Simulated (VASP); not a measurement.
# As (R-3m) in VASP: notebook

As is run at these levels: LDA; tasks: single point, relaxation of cell and atoms.

Everything below comes from runs of VASP 6.6.1. Logs are shortened: lines on timing, memory, paths and dates and some standing lists are left out, and cuts for length are marked.

### 1 The cell of the first run

The structure is trigonal, space group R-3m (No. 166). Conventional cell: a = 3.759 Å, b = 3.759 Å, c = 9.983 Å, α = 90.00°, β = 90.00°, γ = 120.00°. As (site symmetry 3m) has 6 As at 2.52 to 2.99 Å within 3.3 Å.

### 2 Single point, LDA

INCAR

```
SYSTEM = As
ALGO = Normal
EDIFF = 1E-7
ENCUT = 520
ISIF = 2
ISMEAR = 0
LASPH = .True.
LCHARG = .False.
LREAL = .False.
LWAVE = .False.
NBANDS = 12
NELM = 80
PREC = Accurate
SIGMA = 0.05
```

KPOINTS

```
k-points
0
Gamma
  14 14 14
  0 0 0
```

POSCAR

```
As
1.0
    1.8797145173      1.0852536826      3.3276900339
   -1.8797145173      1.0852536826      3.3276900339
    0.0000000000     -2.1705073651      3.3276900339
As
2
Direct
    0.2306166979      0.2306166979      0.2306166979
    0.7693833021      0.7693833021      0.7693833021
```

Potentials or basis: VASP PAW LDA potentials, release 64 (As).

The run is started by

```sh
cat potpaw_LDA.64/As/POTCAR > POTCAR
mpirun -np 1 vasp_std > vasp.out
```

OUTCAR:

```text
SYSTEM = As
   EDIFF = 1E-7
   ENCUT = 520
   ISIF = 2
   ISMEAR = 0
   LASPH = .True.
   LREAL = .False.
   NELM = 80
   PREC = Accurate

 ion  position               nearest neighbor table
   1  0.231  0.231  0.231-   2 2.52   2 2.52   2 2.52
   2  0.769  0.769  0.769-   1 2.52   1 2.52   1 2.52

  LATTYP: Found a trigonal (rhomboedric) cell.
 ALAT       =     3.9729866831
 COS(alpha) =     0.5523077586

  Lattice vectors:

 A1 = (   1.8797145173,   1.0852536826,   3.3276900339)
 A2 = (  -1.8797145173,   1.0852536826,   3.3276900339)
 A3 = (   0.0000000000,  -2.1705073651,   3.3276900339)

Analysis of symmetry for initial positions (statically):
=====================================================================
 Subroutine PRICEL returns:
 Original cell was already a primitive cell.

 Routine SETGRP: Setting up the symmetry group for a
 trigonal (rhombohedral) supercell.

 Subroutine GETGRP returns: Found 12 space group operations
 (whereof 12 operations were pure point group operations)
 out of a pool of 12 trial point group operations.

The static configuration has the point symmetry D_3d.

Analysis of symmetry for dynamics (positions and initial velocities):
=====================================================================
 Subroutine PRICEL returns:
 Original cell was already a primitive cell.

 Routine SETGRP: Setting up the symmetry group for a
 trigonal (rhombohedral) supercell.

 Subroutine GETGRP returns: Found 12 space group operations
 (whereof 12 operations were pure point group operations)
 out of a pool of 12 trial point group operations.

The dynamic configuration has the point symmetry D_3d.

 Subroutine INISYM returns: Found 12 space group operations
 (whereof 12 operations are pure point group operations),
 and found     1 'primitive' translations

----------------------------------------------------------------------------------------

                                     Primitive cell

  volume of cell :      40.7303

  direct lattice vectors                    reciprocal lattice vectors
     1.879714517  1.085253683  3.327690034     0.265997839  0.153573924  0.100169586
    -1.879714517  1.085253683  3.327690034    -0.265997839  0.153573924  0.100169586
     0.000000000 -2.170507365  3.327690034     0.000000000 -0.307147848  0.100169586

  length of vectors
     3.972986683  3.972986683  3.972986683     0.323069260  0.323069260  0.323069260

  position of ions in fractional coordinates (direct lattice)
     0.230616698  0.230616698  0.230616698
     0.769383302  0.769383302  0.769383302

  ion indices of the primitive-cell ions
[... 81 lines left out ...]
   ISIF   =      2    stress and relaxation
   ISYM   =      2    0-nonsym 1-usesym 2-fastsym
   POTIM  = 0.5000    time-step for ionic-motion
   TEBEG  =    0.0;   TEEND  =   0.0 temperature during run
   PSTRESS=    0.0 pullay stress
   NELECT =      10.0000    total number of electrons
   NUPDOWN=      -1.0000    fix difference up-down
   EMIN   =  10.00;   EMAX   =-10.00  energy-range for DOS
   EFERMI =   0.00;   METHOD = LEGACY
   ISMEAR =     0;   SIGMA  =   0.05  broadening in eV -4-tet -1-fermi 0-gaus
   EFERMI_NEDOS =   21; number of points for ismear=-14 and -15
   IALGO  =     38    algorithm
   IMIX   =      4    mixing-type and parameters
     AMIX     =   0.40;   BMIX     =  1.00
     AMIX_MAG =   1.60;   BMIX_MAG =  1.00
  volume/ion in A,a.u.               =      20.37       137.43
  Fermi-wavevector in a.u.,A,eV,Ry     =   1.025107  1.937171 14.297597  1.050844
  Thomas-Fermi vector in A             =   2.158929
   LORBIT       =      0    0 simple, 1 ext, 2 COOP (PROOUT), +10 PAW based schemes
   GGA     = CA    functional components
   LHFCALC =     F    Hartree Fock is set to
   AEXX    =    0.0000 exact exchange contribution
   IVDW    =     0    specifies the selected vdW correction
   LEPSILON=     F    determine dielectric tensor
   LRPA    =     F    only Hartree local field effects (RPA)
 non-spin polarized calculation
 Gauss-broadening in eV      SIGMA  =   0.05
  energy-cutoff  :      520.00
  volume of cell :       40.73
 maximum number of plane-waves:      1109
 NGX is ok and might be reduce to    30

 number of electron      10.0000001 magnetization

 Free energy of the ion-electron system (eV)
  ---------------------------------------------------
  ext. energy  EPLUGINS =         0.00000000
  ---------------------------------------------------
  free energy    TOTEN  =       -10.78352458 eV

  energy without entropy =      -10.78341430  energy(sigma->0) =      -10.78346944

 E-fermi :   6.1007     XC(G=0): -10.4174

 val. band max:        5.9880706273   @ k =   0.4286   0.0714   0.0714
 cond. band min:       6.1200613685   @ k =  -0.4286   0.5000   0.4286
 fundamental gap:      0.1319907411
 Fermi energy:         6.1006918996

 k-point     1 :       0.0000    0.0000    0.0000
  band No.  band energies     occupation
      1      -9.3272      2.00000
      2       0.5323      2.00000
      3       3.6125      2.00000
      4       3.8961      2.00000
      5       3.8961      2.00000
      6       8.1652      0.00000
      7       9.1895      0.00000
      8       9.1895      0.00000
      9      12.4808      0.00000
     10      12.4808      0.00000
     11      12.9052      0.00000
     12      14.6071      0.00000
[... 331 lines left out ...]
 k-point    24 :       0.2857    0.1429    0.0000
  band No.  band energies     occupation
      1      -8.3535      2.00000
      2      -2.0714      2.00000
      3       2.4237      2.00000
      4       2.8803      2.00000
      5       4.7385      2.00000
      6       7.4000      0.00000
      7       8.8088      0.00000
      8       9.3462      0.00000
      9      10.9236      0.00000
     10      14.1319      0.00000
     11      14.7051      0.00000
     12      16.8092      0.00000

 [... further k-points ...]
[... 5 lines left out ...]
  --------------------------------------------------------------------------------------
  -------------------------------------------------------------------------------------
  Total        0.1282110      0.1282110      0.0819272      0.0000000      0.0000000      0.0000000
  in kB        5.0433442      5.0433442      3.2227123      0.0000000      0.0000000      0.0000000
  external PRESSURE =       4.4364669 kB  Pullay stress =       0.0000000 kB

 VOLUME and BASIS-vectors are now :
 -----------------------------------------------------------------------------
  energy-cutoff  :      520.00
  volume of cell :       40.73
      direct lattice vectors                 reciprocal lattice vectors
     1.879714517  1.085253683  3.327690034     0.265997839  0.153573924  0.100169586
    -1.879714517  1.085253683  3.327690034    -0.265997839  0.153573924  0.100169586
     0.000000000 -2.170507365  3.327690034     0.000000000 -0.307147848  0.100169586

 POSITION                                       TOTAL-FORCE (eV/Angst)
 -----------------------------------------------------------------------------------
      0.00000      0.00000      2.30226         0.000000      0.000000      0.058891
      0.00000      0.00000      7.68081         0.000000     -0.000000     -0.058891
 -----------------------------------------------------------------------------------
    total drift:                               -0.000000      0.000000     -0.000000

  FREE ENERGIE OF THE ION-ELECTRON SYSTEM (eV)
  ---------------------------------------------------
  free  energy   TOTEN  =       -10.7835245801 eV

  energy  without entropy=      -10.7834143045  energy(sigma->0) =      -10.78346944
```

OSZICAR:

```text
N       E                     dE             d eps       ncg     rms          rms(c)
DAV:   1     0.275332409036E+02    0.27533E+02   -0.42496E+03  6920   0.700E+02
DAV:   2    -0.923747338859E+01   -0.36771E+02   -0.35070E+02  9380   0.112E+02
DAV:   3    -0.108192526863E+02   -0.15818E+01   -0.15748E+01  8660   0.238E+01
DAV:   4    -0.108268724831E+02   -0.76198E-02   -0.76193E-02  7780   0.188E+00
DAV:   5    -0.108268909051E+02   -0.18422E-04   -0.18421E-04  8644   0.999E-02    0.366E+00
DAV:   6    -0.107983533095E+02    0.28538E-01   -0.71970E-03  7756   0.452E-01    0.216E+00
DAV:   7    -0.107835376555E+02    0.14816E-01   -0.14176E-02  7784   0.648E-01    0.701E-02
DAV:   8    -0.107835210772E+02    0.16578E-04   -0.36223E-04  8180   0.121E-01    0.211E-02
DAV:   9    -0.107835248499E+02   -0.37727E-05   -0.21826E-05  8300   0.262E-02    0.847E-03
DAV:  10    -0.107835245014E+02    0.34853E-06   -0.14838E-06  8252   0.655E-03    0.247E-03
DAV:  11    -0.107835245801E+02   -0.78762E-07   -0.15198E-07  6828   0.236E-03
   1 F= -.10783525E+02 E0= -.10783469E+02  d E =-.110276E-03
```

stdout:

```text
POSCAR found type information on POSCAR As
 POSCAR found :  1 types and       2 ions
 scaLAPACK will be used
 LDA part: xc-table for (Slater(with rela. corr.)+CA(PZ))
 , standard interpolation
 POSCAR, INCAR and KPOINTS ok, starting setup
 FFT: planning ... GRIDC
 FFT: planning ... GRID_SOFT
 FFT: planning ... GRID
 WAVECAR not read
 entering main loop
```

Run time: 48 s. Hardware: 1 thread of AMD EPYC 9R45 (Zen 5), shared host; peak memory 0.21 GiB.

What came out:

```yaml
Free_energy: -10.7835 eV
Pressure: 0.4 GPa
Largest_force: 0.059 eV/Å
Band_gap_on_the_k_mesh: zero (bands 5 and 6 overlap by 0.44 eV)
```

Forces on the atoms (eV/Å):
```
As   0.000  0.000  0.059
As   0.000  0.000 -0.059
```

Levels at points of the mesh, in eV from the Fermi level:
```csv
k point,band 1,band 2,band 3,band 4,band 5,band 6,band 7,band 8,band 9,band 10
"(0.00, 0.00, 0.00)",-15.43,-5.57,-2.49,-2.20,-2.20,2.06,3.09,3.09,6.38,6.38
"(0.50, 0.00, 0.00)",-12.51,-11.52,-2.68,-2.47,-0.42,-0.36,0.16,0.76,9.39,10.00
"(0.50, 0.50, 0.00)",-12.46,-9.67,-6.56,-4.54,-4.48,1.44,5.74,6.71,7.79,10.75
"(0.50, 0.50, 0.50)",-13.66,-10.60,-1.83,-1.83,-0.76,0.23,0.23,1.51,8.45,10.82
```

### 3 Relaxation of cell and atoms, LDA

This run uses another cell than the first one, of 21.33 Å³/atom.

INCAR

```
SYSTEM = As
PREC = Accurate
ENCUT = 600
EDIFF = 1E-7
ISMEAR = 0
SIGMA = 0.05
LREAL = .False.
LASPH = .True.
NELM = 80
ALGO = Normal
ISIF = 3
LWAVE = .False.
LCHARG = .False.
IBRION = 2
NSW = 80
EDIFFG = -0.01
```

KPOINTS

```
Automatic mesh
0
Gamma
  14 14 14
  0 0 0
```

POSCAR

```
As
1.0
    1.8797500000      1.0852741685      3.4857666667
   -1.8797500000      1.0852741685      3.4857666667
    0.0000000000     -2.1705483370      3.4857666667
As
2
Direct
    0.2275400000      0.2275400000      0.2275400000
    0.7724600000      0.7724600000      0.7724600000
```

Potentials or basis: VASP PAW LDA potentials, release 64 (As).

The run is started by

```sh
cat potpaw_LDA.64/As/POTCAR > POTCAR
mpirun -np 1 vasp_std > vasp.out
```

Run time: 5.4 min. Hardware: 1 thread of AMD EPYC 9R45 (Zen 5), shared host; peak memory 0.24 GiB.

Results (log left out):

- Free energy: -10.7840 eV
- Relaxed volume: 20.43 Å³/atom
- Relaxed cell: a = 3.975 Å, b = 3.975 Å, c = 3.975 Å, α = 56.55°, β = 56.55°, γ = 56.55°
- Space group after relaxing (to 0.1 Å): R-3m (No. 166)
- Energy gained by relaxing: 8.7 meV/atom
- Ionic steps: 9
- Pressure after relaxing: 0.0 GPa
- Largest force after relaxing: 0.007 eV/Å
- Band gap on the k mesh: zero (bands 5 and 6 overlap by 0.43 eV)

Forces in eV/Å, atoms in the order of the input:
```
As   0.000  0.000  0.007
As   0.000  0.000 -0.007
```

Step by step:
| step | energy change (eV) | largest force (eV/Å) | pressure (GPa) | volume (Å³) |
| --- | --- | --- | --- | --- |
| 1 | 0.0000 | 0.1354 | -1.12 | 42.67 |
| 2 | -0.0067 | 0.1925 | 0.17 | 41.75 |
| 3 | -0.0076 | 0.2225 | 0.90 | 41.28 |
| 4 | -0.0118 | 0.1416 | 0.71 | 41.12 |
| 5 | -0.0166 | 0.0716 | 0.26 | 40.64 |
| 6 | -0.0166 | 0.0536 | 0.29 | 40.68 |
| 7 | -0.0172 | 0.0369 | 0.03 | 40.82 |
| 8 | -0.0174 | 0.0238 | -0.17 | 40.93 |
| 9 | -0.0175 | 0.0071 | 0.02 | 40.86 |

Final structure:
```yaml
crystal:
  lattice:
    - [1.88289, 1.08709, 3.32720]
    - [-1.88289, 1.08709, 3.32720]
    - [0.00000, -2.17417, 3.32720]
  atoms:
    - { symbol: As, position: [0.23087, 0.23087, 0.23087] }
    - { symbol: As, position: [0.76913, 0.76913, 0.76913] }
```

Levels at points of the mesh, in eV from the Fermi level:
```tsv
k point	band 3	band 4	band 5	band 6	band 7	band 8
(0.00, 0.00, 0.00)	-2.47	-2.19	-2.19	2.10	3.10	3.10
(0.50, 0.00, 0.00)	-2.64	-2.43	-0.41	-0.36	0.16	0.74
(0.50, 0.50, 0.00)	-6.55	-4.52	-4.46	1.47	5.73	6.68
(0.50, 0.50, 0.50)	-1.81	-1.81	-0.76	0.22	0.22	1.48
```

The gap in the log of VASP goes by the Fermi energy; the results here count the filled bands.